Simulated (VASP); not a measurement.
A run of VASP 6.6.1 is set up as follows.

Contents of INCAR:

```
SYSTEM = In3Se
ALGO = Normal
EDIFF = 1E-6
ENCUT = 520
GGA = PS
ISIF = 2
ISMEAR = 0
LASPH = .True.
LCHARG = .True.
LELF = .True.
LREAL = .False.
LVHAR = .True.
LWAVE = .False.
NBANDS = 55
NELM = 80
PREC = Accurate
SIGMA = 0.15
```

Contents of KPOINTS:

```
k-points
0
Gamma
  10 10 6
  0 0 0
```

Contents of POSCAR:

```
In3Se
1.0
    4.6684208680      0.0000000000      0.0000000000
    0.0000000000      4.6684208680      0.0000000000
    0.0000000000      0.0000000000      9.3368417360
In Se
6 2
Direct
    0.0000000000      0.5000000000      0.2463920596
    0.0000000000      0.5000000000      0.7463920596
    0.5000000000      0.0000000000      0.2463920596
    0.5000000000      0.0000000000      0.7463920596
    0.5000000000      0.5000000000     -0.0112002195
    0.5000000000      0.5000000000      0.4887997805
    0.0000000000      0.0000000000      0.0267756493
    0.0000000000      0.0000000000      0.5267756493
```

Potentials or basis: VASP PAW PBE potentials, release 64 (In_d, Se).

Launch:

```sh
$ cat potpaw_PBE.64/In_d/POTCAR potpaw_PBE.64/Se/POTCAR > POTCAR
$ mpirun -np 1 vasp_std > vasp.out
```

Estimate the pressure.

0.3 GPa.

Estimate the band gap on the k mesh.

zero (bands 45 and 46 overlap by 2.25 eV).

Predict the largest force.

0.033 eV/Å.

Forces in eV/Å, atoms in the order of the input:
```
In   0.000  0.000  0.021
In   0.000  0.000  0.021
In   0.000  0.000  0.021
In   0.000  0.000  0.021
In   0.000  0.000 -0.008
In   0.000  0.000 -0.008
Se   0.000  0.000 -0.033
Se   0.000  0.000 -0.033
```

Caveat: the cell differs from its parent crystal (atoms displaced along a vibrational mode); the PAW data sets were made with another functional, which shifts forces and pressure a little; spin-orbit coupling is left out, which moves the levels of the heavy elements.

Time and hardware: the PBEsol single point behind this (8 atoms in its input) took 17 min of wall time on one MPI rank of Intel Xeon 8259CL. The host was shared with other jobs.
